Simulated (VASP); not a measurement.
# Si (I4_1/amd) in VASP: further runs

Si is run at these levels: PBE0; tasks: single point.

Program: VASP 6.6.1. These are calculated values, not measurements. Logs are shortened: lines on timing, memory, paths and dates and some standing lists are left out, and cuts for length are marked.

### Step 1. The cell of the first run

Symmetry: I4_1/amd, No. 141, tetragonal system. Conventional cell: a = 4.836 Å, b = 4.836 Å, c = 2.711 Å, α = 90.00°, β = 90.00°, γ = 90.00°. Si (site symmetry -4m2) has 10 Si at 2.51 to 3.16 Å within 3.3 Å.

### Step 2. Single point, PBE0

The input, POSCAR:

```
Si
1.0
   -2.4178816084      2.4178816084      1.3553360359
    2.4178816084     -2.4178816084      1.3553360359
    2.4178816084      2.4178816084     -1.3553360359
Si
2
Direct
    0.5000000000      0.5000000000      0.0000000000
    0.2500000000      0.7500000000      0.5000000000
```

The input, INCAR.step1:

```
PREC = Accurate
ENCUT = 520
EDIFF = 1E-5
ISMEAR = -1
SIGMA = 0.05
LREAL = F
LASPH = T
NELM = 100
ALGO = Normal
ISIF = 2
LWAVE = T
NBANDS = 11
GGA = PE
```

The input, INCAR.step2:

```
PREC = Accurate
ENCUT = 520
EDIFF = 1E-7
ISMEAR = -1
SIGMA = 0.05
LREAL = F
LASPH = T
NELM = 100
ALGO = Normal
ISIF = 2
LWAVE = F
LCHARG = T
GGA = PE
LHFCALC = T
AEXX = 0.25
PRECFOCK = Normal
LELF = T
LVHAR = T
NBANDS = 11
ISTART = 1
```

The input, KPOINTS:

```
Automatic mesh
0
Gamma
  6 6 6
```

Potentials or basis: VASP PAW PBE potentials, release 64 (Si).

Command:

```console
$ cat potpaw_PBE.64/Si/POTCAR > POTCAR
$ cp INCAR.step1 INCAR
$ mpirun -np 1 vasp_std > vasp.out
$ cp INCAR.step2 INCAR
$ mpirun -np 1 vasp_std > vasp.out
```

OUTCAR:

```text
PREC = Accurate
   ENCUT = 520
   EDIFF = 1E-7
   ISMEAR = -1
   LREAL = F
   LASPH = T
   NELM = 100
   ISIF = 2
   GGA = PE
   LHFCALC = T
   AEXX = 0.25
   PRECFOCK = Normal
   ISTART = 1

 ion  position               nearest neighbor table
   1  0.500  0.500  0.000-   2 2.51   2 2.51   2 2.51   2 2.51
   2  0.250  0.750  0.500-   1 2.51   1 2.51   1 2.51   1 2.51

  LATTYP: Found a body centered tetragonal cell.
 ALAT       =     4.8357632168
 C/A-ratio  =     0.5605468982

  Lattice vectors:

 A1 = (  -2.4178816084,   2.4178816084,   1.3553360359)
 A2 = (   2.4178816084,  -2.4178816084,   1.3553360359)
 A3 = (   2.4178816084,   2.4178816084,  -1.3553360359)

Analysis of symmetry for initial positions (statically):
=====================================================================
 Subroutine PRICEL returns:
 Original cell was already a primitive cell.

 Routine SETGRP: Setting up the symmetry group for a
 body centered tetragonal supercell.

 Subroutine GETGRP returns: Found 16 space group operations
 (whereof  8 operations were pure point group operations)
 out of a pool of 16 trial point group operations.

The static configuration has the point symmetry D_2d.
 The point group associated with its full space group is D_4h.

Analysis of symmetry for dynamics (positions and initial velocities):
=====================================================================
 Subroutine PRICEL returns:
 Original cell was already a primitive cell.

 Routine SETGRP: Setting up the symmetry group for a
 body centered tetragonal supercell.

 Subroutine GETGRP returns: Found 16 space group operations
 (whereof  8 operations were pure point group operations)
 out of a pool of 16 trial point group operations.

The dynamic configuration has the point symmetry D_2d.
 The point group associated with its full space group is D_4h.

 Subroutine INISYM returns: Found 16 space group operations
 (whereof  8 operations are pure point group operations),
 and found     1 'primitive' translations

----------------------------------------------------------------------------------------

                                     Primitive cell

  volume of cell :      31.6940

  direct lattice vectors                    reciprocal lattice vectors
    -2.417881608  2.417881608  1.355336036     0.000000000  0.206792590  0.368912201
     2.417881608 -2.417881608  1.355336036     0.206792590  0.000000000  0.368912201
     2.417881608  2.417881608 -1.355336036     0.206792590  0.206792590  0.000000000

  length of vectors
     3.678211347  3.678211347  3.678211347     0.422917707  0.422917707  0.292448885

  position of ions in fractional coordinates (direct lattice)
     0.500000000  0.500000000  0.000000000
     0.250000000  0.750000000  0.500000000

  ion indices of the primitive-cell ions
   primitive index   ion index
                 1           1
                 2           2

----------------------------------------------------------------------------------------

 KPOINTS: Automatic mesh

Automatic generation of k-mesh.
 Grid dimensions read from file:
 generate k-points for:    6    6    6

 Generating k-lattice:

  Cartesian coordinates                     Fractional coordinates (reciprocal lattice)
     0.000000000  0.034465432  0.061485367     0.166666667  0.000000000 -0.000000000
     0.034465432  0.000000000  0.061485367     0.000000000  0.166666667 -0.000000000
     0.034465432  0.034465432  0.000000000     0.000000000  0.000000000  0.166666667

  Length of vectors
     0.070486285  0.070486285  0.048741481

  Shift w.r.t. Gamma in fractional coordinates (k-lattice)
     0.000000000  0.000000000  0.000000000

 Subroutine IBZKPT returns following result:
 ===========================================

 Found     30 irreducible k-points:

 Following reciprocal coordinates:
            Coordinates               Weight
  0.000000  0.000000  0.000000      1.000000
  0.166667 -0.000000  0.000000      8.000000
  0.333333 -0.000000  0.000000      8.000000
  0.500000 -0.000000  0.000000      4.000000
  0.166667  0.166667  0.000000      8.000000
  0.333333  0.166667  0.000000     16.000000
[... 16 lines left out ...]
 -0.333333 -0.333333  0.166667      8.000000
 -0.166667 -0.333333  0.166667      8.000000
 [... further k-points ...]
   k-points           NKPTS =     30   k-points in BZ     NKDIM =    216   number of bands    NBANDS=     11
   number of dos      NEDOS =    301   number of ions     NIONS =      2
   total plane-waves  NPLWV =  21952
   dimension x,y,z NGX =    28 NGY =   28 NGZ =   28
   dimension x,y,z NGXF=    56 NGYF=   56 NGZF=   56
   ions per type =               2
   NGX,Y,Z   is equivalent  to a cutoff of  12.66, 12.66, 12.66 a.u.
   NGXF,Y,Z  is equivalent  to a cutoff of  25.31, 25.31, 25.31 a.u.
 SYSTEM =  unknown system
   PREC   = accura    normal or accurate (medium, high low for compatibility)
   ISTART =      1    job   : 0-new  1-cont  2-samecut
   ICHARG =      0    charge: 1-file 2-atom 10-const
   ISPIN  =      1    spin polarized calculation?
   LNONCOLLINEAR =      F non collinear calculations
   LSORBIT =      F    spin-orbit coupling
   LASPH  =      T    aspherical Exc in radial PAW
   ENCUT  =  520.0 eV  38.22 Ry    6.18 a.u.   6.84  6.84  6.84*2*pi/ulx,y,z
   NELM   =    100;   NELMIN=  2; NELMDL=  0     # of ELM steps
   EDIFF  = 0.1E-06   stopping-criterion for ELM
   LREAL  =      F    real-space projection
   EDIFFG = 0.1E-05   stopping-criterion for IOM
   NSW    =      0    number of steps for IOM
   IBRION =     -1    ionic relax: 0-MD 1-quasi-New 2-CG
   NFREE  =      0    steps in history (QN), initial steepest desc. (CG)
   ISIF   =      2    stress and relaxation
   ISYM   =      3    0-nonsym 1-usesym 2-fastsym
   POTIM  = 0.5000    time-step for ionic-motion
   TEBEG  =    0.0;   TEEND  =   0.0 temperature during run
   PSTRESS=    0.0 pullay stress
   NELECT =       8.0000    total number of electrons
   NUPDOWN=      -1.0000    fix difference up-down
   EMIN   =  10.00;   EMAX   =-10.00  energy-range for DOS
   EFERMI =   0.00;   METHOD = LEGACY
   ISMEAR =    -1;   SIGMA  =   0.05  broadening in eV -4-tet -1-fermi 0-gaus
   EFERMI_NEDOS =   21; number of points for ismear=-14 and -15
   IALGO  =     38    algorithm
   IMIX   =      1    mixing-type and parameters
     AMIX     =   0.40;   BMIX     =  1.00
     AMIX_MAG =   1.60;   BMIX_MAG =  1.00
  volume/ion in A,a.u.               =      15.85       106.94
  Fermi-wavevector in a.u.,A,eV,Ry     =   1.034616  1.955141 14.564085  1.070430
  Thomas-Fermi vector in A             =   2.168920
   LORBIT       =      0    0 simple, 1 ext, 2 COOP (PROOUT), +10 PAW based schemes
   GGA     = PE    functional components
   LHFCALC =     T    Hartree Fock is set to
   PRECFOCK=normal    Normal, Fast or Accurate (Low or Medium for compatibility)
   ENCUT4O =  -1.0   cutoff for four orbital integrals eV
   NKREDX  =     1    reduce k-point grid by
   NKREDY  =     1    reduce k-point grid by
   NKREDZ  =     1    reduce k-point grid by
   AEXX    =    0.2500 exact exchange contribution
   HFSCREEN=    0.0000 screening length (either q_TF or 0.3 A-1)
   HFSCREENC=   0.0000 screening length for correlation (either q_TF or 0.3 A-1)
   ENCUTFOCK=  -1.0 apply spherical cutoff to Coloumb kernel
   IVDW    =     0    specifies the selected vdW correction
   LEPSILON=     F    determine dielectric tensor
   LRPA    =     F    only Hartree local field effects (RPA)
 non-spin polarized calculation
  energy-cutoff  :      520.00
  volume of cell :       31.69
 maximum number of plane-waves:       870
  NGX = 24; NGY = 24; NGZ = 24

 number of electron       7.9999999 magnetization

 Free energy of the ion-electron system (eV)
  ---------------------------------------------------
  ext. energy  EPLUGINS =         0.00000000
  ---------------------------------------------------
  free energy    TOTEN  =       -12.67230740 eV

  energy without entropy =      -12.67009569  energy(sigma->0) =      -12.67120155

 E-fermi :   8.8052     XC(G=0):  -8.4797

 val. band max:        8.7495766006   @ k =  -0.3333   0.5000   0.3333
 cond. band min:       9.1549803183   @ k =  -0.1667   0.3333   0.1667
 fundamental gap:      0.4054037177
 Fermi energy:         8.8052413815

 k-point     1 :       0.0000    0.0000    0.0000
  band No.  band energies     occupation
      1      -6.9955      2.00000
      2       5.4919      2.00000
      3       5.4919      2.00000
      4       6.2145      2.00000
      5      11.0361      0.00000
      6      17.1473      0.00000
      7      18.6494      0.00000
      8      18.6494      0.00000
      9      18.6497      0.00000
     10      20.1076      0.00000
     11      20.3630      0.00000

 k-point     2 :       0.1667   -0.0000    0.0000
  band No.  band energies     occupation
      1      -6.2051      2.00000
      2       4.3164      2.00000
      3       5.3168      2.00000
      4       9.2509      0.00027
      5      12.6214      0.00000
      6      13.3127      0.00000
      7      14.1541      0.00000
      8      16.7466      0.00000
      9      16.7597      0.00000
     10      18.3551      0.00000
     11      20.8630      0.00000

 k-point     3 :       0.3333   -0.0000    0.0000
  band No.  band energies     occupation
      1      -3.8503      2.00000
      2       4.1143      2.00000
      3       5.5590      2.00000
      4       6.0229      2.00000
      5       9.8821      0.00000
      6      12.3480      0.00000
      7      13.6720      0.00000
      8      14.7483      0.00000
      9      16.5343      0.00000
     10      17.0266      0.00000
     11      22.3608      0.00000

 k-point     4 :       0.5000   -0.0000    0.0000
  band No.  band energies     occupation
      1      -0.4714      2.00000
      2       0.6574      2.00000
      3       5.8854      2.00000
      4       6.1209      2.00000
      5       6.5307      2.00000
      6      10.4537      0.00000
      7      13.9025      0.00000
      8      14.9607      0.00000
      9      18.8280      0.00000
     10      21.0640      0.00000
     11      21.4832      0.00000

 k-point     5 :       0.1667    0.1667    0.0000
  band No.  band energies     occupation
      1      -4.2222      2.00000
      2       4.4380      2.00000
      3       6.7196      2.00000
      4       7.3923      2.00000
      5       9.4701      0.00000
      6      11.2650      0.00000
      7      13.2374      0.00000
      8      13.6197      0.00000
      9      16.0035      0.00000
     10      17.8497      0.00000
     11      20.1505      0.00000
[... 211 lines left out ...]
 k-point    21 :      -0.3333    0.5000    0.1667
  band No.  band energies     occupation
      1      -3.2246      2.00000
      2      -1.0450      2.00000
      3       3.7434      2.00000
      4       5.9520      2.00000
      5       9.8593      0.00000
      6      16.0871      0.00000
      7      17.2824      0.00000
      8      18.9672      0.00000
      9      20.4851      0.00000
     10      22.4973      0.00000
     11      22.7493      0.00000

 k-point    22 :      -0.1667    0.5000    0.1667
  band No.  band energies     occupation
      1      -1.6494      2.00000
      2       1.8726      2.00000
      3       3.6962      2.00000
      4       3.8853      2.00000
      5       7.4746      2.00000
      6      12.7798      0.00000
      7      14.1555      0.00000
      8      18.6610      0.00000
      9      21.1678      0.00000
     10      22.1127      0.00000
     11      22.1331      0.00000

 k-point    23 :      -0.3333   -0.3333    0.1667
  band No.  band energies     occupation
      1       0.0029      2.00000
      2       0.2096      2.00000
      3       3.2106      2.00000
      4       4.9096      2.00000
      5       5.1911      2.00000
      6      12.9136      0.00000
      7      16.4741      0.00000
      8      17.3903      0.00000
      9      21.8394      0.00000
     10      22.1620      0.00000
     11      22.5822      0.00000

 k-point    24 :      -0.1667   -0.3333    0.1667
  band No.  band energies     occupation
      1      -1.4802      2.00000
      2       3.0872      2.00000
      3       4.7666      2.00000
      4       5.7280      2.00000
      5       7.1109      2.00000
      6      10.8572      0.00000
      7      11.9352      0.00000
      8      14.5043      0.00000
      9      17.3732      0.00000
     10      20.7798      0.00000
     11      24.0822      0.00000

 [... further k-points ...]

------------------------ aborting loop because EDIFF is reached ----------------------------------------

  FORCE on cell =-STRESS in cart. coord.  units (eV):
  Direction    XX          YY          ZZ          XY          YZ          ZX
  --------------------------------------------------------------------------------------
  -------------------------------------------------------------------------------------
  Total       -0.8734489     -0.8734489     -1.9827879      0.0000000      0.0000000      0.0000000
  in kB      -44.1541017    -44.1541017   -100.2327863      0.0000000      0.0000000      0.0000000
  external PRESSURE =     -62.8469966 kB  Pullay stress =       0.0000000 kB

 VOLUME and BASIS-vectors are now :
 -----------------------------------------------------------------------------
  energy-cutoff  :      520.00
  volume of cell :       31.69
      direct lattice vectors                 reciprocal lattice vectors
    -2.417881608  2.417881608  1.355336036     0.000000000  0.206792590  0.368912201
     2.417881608 -2.417881608  1.355336036     0.206792590  0.000000000  0.368912201
     2.417881608  2.417881608 -1.355336036     0.206792590  0.206792590  0.000000000

 POSITION                                       TOTAL-FORCE (eV/Angst)
 -----------------------------------------------------------------------------------
      0.00000      0.00000      1.35534        -0.000000      0.000000      0.000000
      2.41788      0.00000      0.67767         0.000000     -0.000000      0.000000
 -----------------------------------------------------------------------------------
    total drift:                                0.000000      0.000000     -0.000000

  FREE ENERGIE OF THE ION-ELECTRON SYSTEM (eV)
  ---------------------------------------------------
  free  energy   TOTEN  =       -12.6723074038 eV

  energy  without entropy=      -12.6700956900  energy(sigma->0) =      -12.67120155
```

It took 10 min on 1 thread of Intel Xeon 6975P-C (Granite Rapids), shared host; peak memory 0.16 GiB.

Results:

```yaml
Free_energy: -12.6723 eV
Pressure: -6.3 GPa
Band_gap_on_the_k_mesh: zero (bands 4 and 5 overlap by 8.00 eV)
```

Caveat: the k points lie up to 0.44 Å⁻¹ apart, too coarse for converged energies and pressures of a metal; the PAW data sets were made with another functional, which shifts forces and pressure a little.

### Step 3. Single point, PBE0

This run uses another cell than the first one, of 15.55 Å³/atom.

The input, POSCAR:

```
Si
1.0
   -2.4025781503      2.4025781503      1.3467577299
    2.4025781503     -2.4025781503      1.3467577299
    2.4025781503      2.4025781503     -1.3467577299
Si
2
Direct
    0.5000000000      0.5000000000      0.0000000000
    0.2500000000      0.7500000000      0.5000000000
```

The input, INCAR.step1:

```
  ALGO = Normal
  EDIFF = 1E-5
  ENCUT = 520
  GGA = PE
  ISIF = 2
  ISMEAR = -1
  LASPH = True
  LREAL = False
  LWAVE = True
  NBANDS = 11
  NELM = 80
  PREC = Accurate
  SIGMA = 0.05
```

The input, INCAR.step2:

```
  AEXX = 0.25
  ALGO = Normal
  EDIFF = 1E-7
  ENCUT = 520
  GGA = PE
  ISIF = 2
  ISMEAR = -1
  ISTART = 1
  LASPH = True
  LCHARG = True
  LELF = True
  LHFCALC = True
  LREAL = False
  LVHAR = True
  LWAVE = False
  NBANDS = 11
  NELM = 80
  PREC = Accurate
  PRECFOCK = Normal
  SIGMA = 0.05
```

The input, KPOINTS:

```
k-points
0
Gamma
  8 8 8
```

Potentials or basis: VASP PAW PBE potentials, release 64 (Si).

Command:

```console
$ cat potpaw_PBE.64/Si/POTCAR > POTCAR
$ cp INCAR.step1 INCAR
$ mpirun -np 1 vasp_std > vasp.out
$ cp INCAR.step2 INCAR
$ mpirun -np 1 vasp_std > vasp.out
```

Run time: 2.5 h. Hardware: 1 thread of AMD EPYC 9755, shared host; peak memory 0.16 GiB.

The run converged. Its results:

| Item | Value |
| --- | --- |
| Free energy | -12.7249 eV |
| Pressure | -4.0 GPa |
| Band gap on the k mesh | zero (bands 4 and 5 overlap by 6.61 eV) |

Stress tensor (GPa, compression positive):
```
-4.81  0.00  0.00
 0.00 -4.81  0.00
 0.00  0.00 -2.50
```

Levels at points of the mesh, in eV from the Fermi level:
```
           k point  band 2  band 3  band 4  band 5  band 6  band 7
(0.00, 0.00, 0.00)   -3.25   -3.25   -2.39    2.29    8.54   10.13
(0.50, 0.00, 0.00)   -8.16   -2.83   -2.56   -2.05    1.69    5.32
(0.50, 0.50, 0.00)  -12.44    0.54    0.54    3.36    3.36    9.09
(0.50, 0.50, 0.50)   -9.77   -8.08   -8.08    6.38    6.38   14.41
```

Caveat: the cell stands under tension; the PAW data sets were made with another functional, which shifts forces and pressure a little.

The gap in the log of VASP goes by the Fermi energy; the results here count the filled bands.